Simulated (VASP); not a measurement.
# Si7W4 (P1) in VASP: relaxation of cell and atoms with PBEsol

Aim: the relaxation of cell and atoms of Si7W4 with PBEsol.

All numbers are computed with VASP 6.6.1; they aren't measurements. Logs are shortened: lines on timing, memory, paths and dates and some standing lists are left out, and cuts for length are marked.

### Step 1. The cell of the first run

The typed cell holds 22 atoms: a = 6.293 Å, b = 6.292 Å, c = 7.935 Å, α = 90.00°, β = 89.99°, γ = 89.99°.

### Step 2. Relaxation of cell and atoms, PBEsol (atoms taken out)

Input file INCAR:

```
SYSTEM = Si7W4
ALGO = Fast
EDIFF = 1E-7
EDIFFG = -0.04
ENCUT = 600
GGA = PS
IBRION = 2
ISIF = 3
ISMEAR = 0
ISYM = 0
LASPH = .TRUE.
LCHARG = .FALSE.
LREAL = Auto
LWAVE = .FALSE.
NELM = 60
NSW = 45
PREC = Accurate
SIGMA = 0.1
```

Input file KPOINTS:

```
k-points
0
G
  3 3 3
  0 0 0
```

Input file POSCAR:

```
Si7W4
1.0
    0.0003124209     -6.2926490095      0.0003827418
    6.2918181687     -0.0003124209      0.0001274111
    0.0001554689     -0.0004670272      7.9348437711
Si W
14 8
Direct
    0.2475974119      0.7529789293      0.8337326469
    0.4994785869      0.9976537220      0.3337456352
    0.7508668055      0.2495156540      0.8337799803
    0.9960842296      0.5011237546      0.3337865960
    0.7494380814      0.7511753135      0.8290315067
    0.9976085296      0.9995568557      0.3290781589
    0.2477308845      0.2493961434      0.1572784905
    0.4992363896      0.5012815539      0.6572943734
    0.2560744490      0.7433611432      0.1699143755
    0.4908518054      0.0072201541      0.6699006481
    0.7412397442      0.2581672023      0.1699396724
    0.0056922842      0.4924575078      0.6699127364
    0.7366080338      0.7383942324      0.1719776691
    0.0103926568      0.0123573972      0.6719318435
    0.5020593461      0.9985372741      0.0012240969
    0.7499982975      0.2469045490      0.5012174504
    0.4976992642      0.4996921791      0.9884835439
    0.7559374190      0.7577106645      0.5037976845
    0.9910446841      0.9929480805      0.0038033119
    0.2493354940      0.2510066382      0.4884032252
    0.9968546696      0.5037512966      0.0011722125
    0.2450524939      0.7521084253      0.5011846646
```

Potentials or basis: VASP PAW PBE potentials, release 64 (Si, W_sv).

Command:

```sh
$ cat potpaw_PBE.64/Si/POTCAR potpaw_PBE.64/W_sv/POTCAR > POTCAR
$ mpirun -np 1 vasp_std > vasp.out
```

OUTCAR:

```text
SYSTEM = Si7W4
   EDIFF = 1E-7
   EDIFFG = -0.04
   ENCUT = 600
   GGA = PS
   IBRION = 2
   ISIF = 3
   ISMEAR = 0
   ISYM = 0
   LASPH = .TRUE.
   LREAL = Auto
   NELM = 60
   NSW = 45
   PREC = Accurate

 ion  position               nearest neighbor table
   1  0.248  0.753  0.834-  17 2.55  14 2.56  10 2.57  12 2.59  19 2.59  21 2.59  15 2.59  22 2.64
                             8 2.64   9 2.67   5 3.13
   2  0.499  0.998  0.334-  20 2.55  13 2.56   9 2.57  11 2.59  18 2.59  16 2.59  22 2.59  15 2.64
                             7 2.64  10 2.67   6 3.13
   3  0.751  0.250  0.834-  17 2.55  14 2.56  12 2.57  10 2.59  15 2.59  19 2.59  21 2.59  16 2.64
                             8 2.64  11 2.67   5 3.14
   4  0.996  0.501  0.334-  20 2.55  13 2.56  11 2.57   9 2.59  18 2.59  22 2.59  16 2.59  21 2.64
                             7 2.64  12 2.67   6 3.14
   5  0.749  0.751  0.829-  19 2.56  17 2.57  18 2.58  15 2.59  21 2.59   8 2.61  10 2.61  12 2.62
                            14 2.64  13 2.72   1 3.13   3 3.14
   6  0.998  1.000  0.329-  18 2.56  20 2.57  19 2.58  22 2.59  16 2.59   7 2.61   9 2.61  11 2.62
                            13 2.64  14 2.72   2 3.13   4 3.14
   7  0.248  0.249  0.157-  15 2.57  21 2.57  19 2.59  17 2.60   6 2.61  20 2.63   4 2.64   2 2.64
                            11 3.11   9 3.11
   8  0.499  0.501  0.657-  22 2.57  16 2.57  18 2.59  20 2.60   5 2.61  17 2.63   1 2.64   3 2.64
                            12 3.11  10 3.11
   9  0.256  0.743  0.170-   2 2.57   4 2.59  21 2.59  17 2.59  15 2.60   6 2.61  22 2.63  19 2.64
[... 13 lines left out ...]
  16  0.750  0.247  0.501-   8 2.57  14 2.59   2 2.59   6 2.59   4 2.59  10 2.59  12 2.60  11 2.63
                             3 2.64  18 3.08  20 3.14  20 3.15  18 3.21
  17  0.498  0.500  0.988-   3 2.55   1 2.55   5 2.57  13 2.58  11 2.59   9 2.59   7 2.60   8 2.63
                            15 3.14  21 3.14  21 3.15  15 3.15
  18  0.756  0.758  0.504-   6 2.56   5 2.58   8 2.59   2 2.59   4 2.59  14 2.63  13 2.64  10 2.64
                            12 2.64  22 3.08  16 3.08  16 3.21  22 3.22
  19  0.991  0.993  0.004-   5 2.56   6 2.58   7 2.59   1 2.59   3 2.59  13 2.63  14 2.64   9 2.64
                            11 2.64  15 3.08  21 3.08  21 3.21  15 3.22
  20  0.249  0.251  0.488-   4 2.55   2 2.55   6 2.57  14 2.58  12 2.59  10 2.60   8 2.60   7 2.63
                            22 3.14  16 3.14  16 3.15  22 3.15
  21  0.997  0.504  0.001-   7 2.57  13 2.59   5 2.59   1 2.59   3 2.59   9 2.59  11 2.60  12 2.63
                             4 2.64  19 3.08  17 3.14  17 3.15  19 3.21
  22  0.245  0.752  0.501-   8 2.57  14 2.59   6 2.59   4 2.59   2 2.59  12 2.59  10 2.60   9 2.63
                             1 2.64  18 3.08  20 3.14  20 3.15  18 3.22

IMPORTANT INFORMATION: All symmetrisations will be switched off!
NOSYMM: (Re-)initialisation of all symmetry stuff for point group C_1.

----------------------------------------------------------------------------------------

                                     Primitive cell

  volume of cell :     314.1579

  direct lattice vectors                    reciprocal lattice vectors
     0.000312421 -6.292649009  0.000382742    -0.000007891 -0.158915586 -0.000009353
     6.291818169 -0.000312421  0.000127411     0.158936571  0.000007891 -0.000003114
     0.000155469 -0.000467027  7.934843771    -0.000002552  0.000007665  0.126026426

  length of vectors
     6.292649029  6.291818178  7.934843786     0.158915587  0.158936571  0.126026427

  position of ions in fractional coordinates (direct lattice)
     0.247597412  0.752978929  0.833732647
     0.499478587  0.997653722  0.333745635
     0.750866806  0.249515654  0.833779980
     0.996084230  0.501123755  0.333786596
     0.749438081  0.751175313  0.829031507
     0.997608530  0.999556856  0.329078159
[... 14 lines left out ...]
     0.996854670  0.503751297  0.001172213
     0.245052494  0.752108425  0.501184665

  ion indices of the primitive-cell ions
   primitive index   ion index
                 1           1
                 2           2
                 3           3
                 4           4
                 5           5
                 6           6
[... 14 lines left out ...]
                21          21
                22          22

----------------------------------------------------------------------------------------

 KPOINTS: k-points

Automatic generation of k-mesh.
 Grid dimensions read from file:
 generate k-points for:    3    3    3

 Generating k-lattice:

  Cartesian coordinates                     Fractional coordinates (reciprocal lattice)
    -0.000002630 -0.052971862 -0.000003118     0.333333333 -0.000000000  0.000000000
     0.052978857  0.000002630 -0.000001038    -0.000000000  0.333333333 -0.000000000
    -0.000000851  0.000002555  0.042008809     0.000000000 -0.000000000  0.333333333

  Length of vectors
     0.052971862  0.052978857  0.042008809

  Shift w.r.t. Gamma in fractional coordinates (k-lattice)
     0.000000000  0.000000000  0.000000000

 Subroutine IBZKPT returns following result:
 ===========================================

 Found     14 irreducible k-points:

 Following reciprocal coordinates:
            Coordinates               Weight
  0.000000  0.000000  0.000000      1.000000
  0.333333  0.000000  0.000000      2.000000
  0.000000  0.333333 -0.000000      2.000000
  0.333333  0.333333  0.000000      2.000000
 -0.333333  0.333333 -0.000000      2.000000
  0.000000  0.000000  0.333333      2.000000
  0.333333  0.000000  0.333333      2.000000
 -0.333333 -0.000000  0.333333      2.000000
  0.000000  0.333333  0.333333      2.000000
  0.333333  0.333333  0.333333      2.000000
 -0.333333  0.333333  0.333333      2.000000
 -0.000000 -0.333333  0.333333      2.000000
  0.333333 -0.333333  0.333333      2.000000
 -0.333333 -0.333333  0.333333      2.000000
   k-points           NKPTS =     14   k-points in BZ     NKDIM =     14   number of bands    NBANDS=    100
   number of dos      NEDOS =    301   number of ions     NIONS =     22
   total plane-waves  NPLWV = 160000
   dimension x,y,z NGX =    50 NGY =   50 NGZ =   64
   dimension x,y,z NGXF=   100 NGYF=  100 NGZF=  128
   ions per type =              14   8
   NGX,Y,Z   is equivalent  to a cutoff of  13.21, 13.21, 13.41 a.u.
   NGXF,Y,Z  is equivalent  to a cutoff of  26.42, 26.42, 26.82 a.u.
 SYSTEM =  Si7W4
   PREC   = accura    normal or accurate (medium, high low for compatibility)
   ISTART =      0    job   : 0-new  1-cont  2-samecut
   ICHARG =      2    charge: 1-file 2-atom 10-const
   ISPIN  =      1    spin polarized calculation?
   LNONCOLLINEAR =      F non collinear calculations
   LSORBIT =      F    spin-orbit coupling
   LASPH  =      T    aspherical Exc in radial PAW
   ENCUT  =  600.0 eV  44.10 Ry    6.64 a.u.  12.57 12.57 15.85*2*pi/ulx,y,z
   NELM   =     60;   NELMIN=  2; NELMDL= -5     # of ELM steps
   EDIFF  = 0.1E-06   stopping-criterion for ELM
   LREAL  =      T    real-space projection
   EDIFFG = -.4E-01   stopping-criterion for IOM
   NSW    =     45    number of steps for IOM
   IBRION =      2    ionic relax: 0-MD 1-quasi-New 2-CG
   NFREE  =      1    steps in history (QN), initial steepest desc. (CG)
   ISIF   =      3    stress and relaxation
   ISYM   =      0    0-nonsym 1-usesym 2-fastsym
   POTIM  = 0.5000    time-step for ionic-motion
   TEBEG  =    0.0;   TEEND  =   0.0 temperature during run
   PSTRESS=    0.0 pullay stress
   NELECT =     168.0000    total number of electrons
   NUPDOWN=      -1.0000    fix difference up-down
   EMIN   =  10.00;   EMAX   =-10.00  energy-range for DOS
   EFERMI =   0.00;   METHOD = LEGACY
   ISMEAR =     0;   SIGMA  =   0.10  broadening in eV -4-tet -1-fermi 0-gaus
   EFERMI_NEDOS =   21; number of points for ismear=-14 and -15
   IALGO  =     68    algorithm
   IMIX   =      4    mixing-type and parameters
     AMIX     =   0.40;   BMIX     =  1.00
     AMIX_MAG =   1.60;   BMIX_MAG =  1.00
  volume/ion in A,a.u.               =      14.28        96.37
  Fermi-wavevector in a.u.,A,eV,Ry     =   1.328807  2.511081 24.024189  1.765728
  Thomas-Fermi vector in A             =   2.458017
   LORBIT       =      0    0 simple, 1 ext, 2 COOP (PROOUT), +10 PAW based schemes
   GGA     = PS    functional components
   LHFCALC =     F    Hartree Fock is set to
   AEXX    =    0.0000 exact exchange contribution
   IVDW    =     0    specifies the selected vdW correction
   LEPSILON=     F    determine dielectric tensor
   LRPA    =     F    only Hartree local field effects (RPA)
 conjugate gradient relaxation of ions
 non-spin polarized calculation
 RMM-DIIS sequential band-by-band and
 Gauss-broadening in eV      SIGMA  =   0.10
  energy-cutoff  :      600.00
  volume of cell :      314.16
 maximum number of plane-waves:     10501
 NGX is ok and might be reduce to    50

--------------------------------------- Ionic step        1  -------------------------------------------

 number of electron     168.0000000 magnetization

 Free energy of the ion-electron system (eV)
  ---------------------------------------------------
  ext. energy  EPLUGINS =         0.00000000
  ---------------------------------------------------
  free energy    TOTEN  =      -195.52260069 eV

  energy without entropy =     -195.46095022  energy(sigma->0) =     -195.49177545

------------------------ aborting loop because EDIFF is reached ----------------------------------------

  FORCE on cell =-STRESS in cart. coord.  units (eV):
  Direction    XX          YY          ZZ          XY          YZ          ZX
  --------------------------------------------------------------------------------------
  -------------------------------------------------------------------------------------
  Total       -0.5598256     -0.6219158      2.0114144     -0.0792430      0.0243911     -0.0109583
  in kB       -2.8550603     -3.1717147     10.2580331     -0.4041323      0.1243924     -0.0558862
  external PRESSURE =       1.4104194 kB  Pullay stress =       0.0000000 kB
[... 323 lines left out ...]
--------------------------------------- Ionic step        7  -------------------------------------------

 number of electron     168.0000003 magnetization

 Free energy of the ion-electron system (eV)
  ---------------------------------------------------
  ext. energy  EPLUGINS =         0.00000000
  ---------------------------------------------------
  free energy    TOTEN  =      -195.53800342 eV

  energy without entropy =     -195.47218547  energy(sigma->0) =     -195.50509445

 E-fermi :  10.3626     XC(G=0): -12.3542

 val. band max:       10.3428448513   @ k =   0.3333   0.3333   0.0000
 cond. band min:      10.3966040989   @ k =   0.0000   0.3333  -0.0000
 fundamental gap:      0.0537592476
 Fermi energy:        10.3625925746

 k-point     1 :       0.0000    0.0000    0.0000
  band No.  band energies     occupation
      1     -63.0053      2.00000
      2     -63.0052      2.00000
      3     -63.0018      2.00000
      4     -63.0017      2.00000
      5     -62.9820      2.00000
      6     -62.9818      2.00000
[... 1375 lines left out ...]
     95      13.2611      0.00000
     96      13.3789      0.00000
 [bands above 96 left out]

------------------------ aborting loop because EDIFF is reached ----------------------------------------

  FORCE on cell =-STRESS in cart. coord.  units (eV):
  Direction    XX          YY          ZZ          XY          YZ          ZX
  --------------------------------------------------------------------------------------
  -------------------------------------------------------------------------------------
  Total       -0.2570801     -0.2299435      0.1507802      0.0567699      0.0244347     -0.0062617
  in kB       -1.3104228     -1.1720987      0.7685771      0.2893751      0.1245519     -0.0319182
  external PRESSURE =      -0.5713148 kB  Pullay stress =       0.0000000 kB
[... 37 lines left out ...]
  FREE ENERGIE OF THE ION-ELECTRON SYSTEM (eV)
  ---------------------------------------------------
  free  energy   TOTEN  =      -195.5380034185 eV

  energy  without entropy=     -195.4721854729  energy(sigma->0) =     -195.50509445

 reached required accuracy - stopping structural energy minimisation
```

Wall time 73 min (1 thread of Oxide Virtual Turin-like, shared host); peak memory 0.6 GiB.

What came out:

```
Free energy                           : -195.5380 eV
Relaxed volume                        : 14.29 Å³/atom
Relaxed cell                          : a = 6.282 Å, b = 6.283 Å, c = 7.964 Å, α = 90.00°, β = 90.00°, γ = 90.02°
Space group after relaxing (to 0.1 Å) : Cmc2_1 (No. 36)
Energy gained by relaxing             : 0.7 meV/atom
Ionic steps                           : 7
Pressure after relaxing               : -0.1 GPa
Largest force after relaxing          : 0.040 eV/Å
Band gap on the k mesh                : zero (bands 84 and 85 overlap by 0.79 eV)
```

Forces on the atoms (eV/Å):
```
Si   0.016 -0.001 -0.002
Si  -0.017 -0.006 -0.002
Si  -0.002 -0.018  0.002
Si   0.002  0.015  0.003
Si   0.015 -0.009 -0.009
Si  -0.013  0.008 -0.007
Si  -0.004  0.002  0.006
Si   0.000  0.000  0.003
Si  -0.021 -0.017 -0.024
Si   0.019  0.019 -0.022
Si   0.015  0.018 -0.024
Si  -0.015 -0.019 -0.018
Si   0.016 -0.008  0.036
Si  -0.014  0.011  0.035
W   -0.019 -0.017  0.020
W   -0.018 -0.017  0.017
W   -0.019  0.021  0.016
W   -0.003  0.007 -0.032
W    0.003 -0.006 -0.035
W    0.020 -0.017  0.006
W    0.017  0.019  0.017
W    0.021  0.014  0.015
```

Stress tensor (GPa, compression positive):
```
-0.13  0.03  0.00
 0.03 -0.12  0.01
 0.00  0.01  0.08
```

Step by step:
```tsv
step	energy change (eV)	largest force (eV/Å)	pressure (GPa)	volume (Å³)
1	0.0000	0.2055	0.14	314.16
2	-0.0094	0.1012	-0.28	314.73
3	-0.0095	0.1019	-0.28	314.71
4	-0.0123	0.0717	0.39	313.76
5	-0.0123	0.0727	0.37	313.79
6	-0.0147	0.0405	0.16	314.05
7	-0.0154	0.0399	-0.06	314.32
```

Final structure:
```
Si W
1.0
    -0.00100   -6.28190    0.00019
     6.28292    0.00100    0.00003
     0.00003   -0.00023    7.96371
Si W
14 8
Direct
  0.24666 0.75341 0.83417
  0.50028 0.99725 0.33420
  0.75152 0.24857 0.83413
  0.99542 0.50217 0.33416
  0.74939 0.75106 0.82872
  0.99758 0.99958 0.32876
  0.25032 0.25209 0.15750
  0.49668 0.49858 0.65758
  0.25634 0.74111 0.17098
  0.49064 0.00965 0.67097
  0.73908 0.25826 0.17097
  0.00793 0.49235 0.67097
  0.73564 0.73735 0.16992
  0.01135 0.01321 0.66989
  0.50189 0.99778 0.00100
  0.75103 0.24701 0.50103
  0.49796 0.49987 0.98715
  0.75578 0.75757 0.50460
  0.99118 0.99307 0.00462
  0.24904 0.25081 0.48719
  0.99601 0.50369 0.00103
  0.24514 0.75288 0.50104
```

Caveat: the cell differs from its parent crystal (atoms taken out); the PAW data sets were made with another functional, which shifts forces and pressure a little; spin-orbit coupling is left out, which moves the levels of the heavy elements.

The gap in the log of VASP goes by the Fermi energy; the results here count the filled bands.